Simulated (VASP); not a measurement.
Set up this calculation in VASP 6.6.1, as the native input.

- Task: single point
- Functional: r2SCAN
- Potentials or basis: VASP PAW PBE potentials, release 64 (Rh_pv)
- Cutoff: 520 eV
- k mesh: 15 × 15 × 4
- Occupations: fermi-dirac, width 0.1 eV
- Spin: no spin polarisation
- Dipole correction: no
- Further INCAR settings: ALGO = Normal; EDIFF = 1e-06; NBANDS = 38

Rh:

```
CELL_PARAMETERS angstrom
2.72577 0.00000 0.00000
-1.36289 2.36059 0.00000
0.00000 0.00000 8.89501
ATOMIC_POSITIONS crystal
Rh 0.00000 0.00000 0.00000
Rh 0.00000 0.00000 0.50000
Rh 0.33333 0.66667 0.25000
Rh 0.66667 0.33333 0.75000
```

This isn't the form of Rh at room conditions, which is fcc.

The input as run:

POSCAR

```
Rh
1.0
    2.7257721230      0.0000000000      0.0000000000
   -1.3628860615      2.3605879034      0.0000000000
    0.0000000000      0.0000000000      8.8950113019
Rh
4
Direct
    0.0000000000      1.0000000000      0.0000000000
    0.0000000000      1.0000000000      0.5000000000
    0.3333333333      0.6666666667      0.2500000000
    0.6666666667      0.3333333333      0.7500000000
```

INCAR.step1

```
PREC = Accurate ; ENCUT = 520
ISMEAR = -1 ; SIGMA = 0.1
LREAL = F ; LASPH = T
NELM = 100 ; NBANDS = 38
GGA = PE ; ALGO = Normal
EDIFF = 1E-4 ; LWAVE = T
LCHARG = F
```

INCAR.step2

```
PREC = Accurate ; ENCUT = 520
EDIFF = 1E-6 ; ISMEAR = -1
SIGMA = 0.1 ; LREAL = F
LASPH = T ; NELM = 100
ALGO = Normal ; ISIF = 2
LWAVE = F ; LCHARG = F
METAGGA = R2SCAN ; LMIXTAU = T
NBANDS = 38 ; ISTART = 1
```

KPOINTS

```
Automatic mesh
0
Gamma
  15 15 4
```

Potentials or basis: VASP PAW PBE potentials, release 64 (Rh_pv).

Command:

```console
$ cat potpaw_PBE.64/Rh_pv/POTCAR > POTCAR
$ cp INCAR.step1 INCAR
$ mpirun -np 1 vasp_std > vasp.out
$ cp INCAR.step2 INCAR
$ mpirun -np 1 vasp_std > vasp.out
```

Results of the run:

```
Pressure               : -8.9 GPa
Band gap on the k mesh : zero (bands 30 and 31 overlap by 1.87 eV)
```

Caveat: the cell stands under tension; the PAW data sets were made with another functional, which shifts forces and pressure a little.

It took 15 min on 1 thread of Intel Xeon 8259CL, with other jobs on the host, peak memory 0.26 GiB.
